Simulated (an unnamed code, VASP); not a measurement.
## Mg2CdN2 in VASP and in the unnamed code

Contents of INCAR:

```
PREC = Accurate ; ENCUT = 520
EDIFF = 1E-6 ; ISMEAR = 0
SIGMA = 0.03 ; LREAL = F
LASPH = T ; NELM = 80
ALGO = Normal ; ISIF = 2
LWAVE = F ; LCHARG = F
NBANDS = 21
```

File KPOINTS:

```
regular mesh
0
Gamma
  12 12 6
```

File POSCAR:

```
Mg2CdN2
1.0
    3.2686519838      0.0000000000      0.0000000000
   -1.6343259919      2.8307356541      0.0000000000
    0.0000000000      0.0000000000      6.4625374869
Mg Cd N
2 1 2
Direct
    0.6666666667      0.3333333333      0.1534420000
    0.3333333333      0.6666666667      0.8465580000
    0.0000000000      0.0000000000      0.5000000000
    0.6666666667      0.3333333333      0.7722310000
    0.3333333333      0.6666666667      0.2277690000
```

Input for the unnamed code:

```yaml
crystal:
  lattice:
    - [3.2686519838, 0.0, 0.0]
    - [-1.6343259919, 2.8307356541, 0.0]
    - [0.0, 0.0, 6.4625374869]
  atoms:
    - { symbol: Mg, position: [0.6666666667, 0.3333333333, 0.153442] }
    - { symbol: Mg, position: [0.3333333333, 0.6666666667, 0.846558] }
    - { symbol: Cd, position: [0.0, 0.0, 0.5] }
    - { symbol: "N", position: [0.6666666667, 0.3333333333, 0.772231] }
    - { symbol: "N", position: [0.3333333333, 0.6666666667, 0.227769] }
basis:
  ecutwfc: 420
kpoints:
  mp_grid: { grid: [12, 12, 6] }
hamiltonian:
  xc: lda
scf:
  occupations: { method: gaussian, width: 0.03 }
output:
  forces: true
  stress: true
  eigenvalues: true
```

Change from the starting cell: strain -0.080 along x and y, +0.080 along z, atoms carried along.

Alike in both runs: task single point; functional LDA; k mesh 12 × 12 × 6; occupations gaussian, width 0.03 eV; no spin polarisation.

```csv
,VASP,unnamed code
version,VASP 6.6.1,unnamed code
potentials or method,"VASP PAW LDA potentials, release 64 (Mg, Cd, N)","scalar-relativistic, plane waves, PAW"
plane-wave cutoff (eV),520,420
valence electrons in the cell,26,50
```

|  | VASP | unnamed code | unnamed code less VASP |
| --- | --- | --- | --- |
| gap on the k mesh at the Fermi level (eV) | 0.14 | 0.14 | -0.003 |
| least direct gap on the mesh (eV) | 0.26 | 0.25 | -0.005 |
| pressure (GPa) | 7.7 | 7.7 | +0.06 |
| traceless stress, the component that is largest in VASP (GPa) | -18.33 | -17.85 | +0.476 |
| rms of the force components (eV/Å) | 0.228 | 0.249 | +0.0205 |

LDA's correlation is that of Perdew and Zunger in VASP and of Perdew and Wang (1992) in the unnamed code. Atom by atom the forces differ by 0.022 eV/Å (rms over components). VASP's potentials hold 26 valence electrons a cell and the unnamed code's 50, so a difference there can come from the potentials and not from the codes.
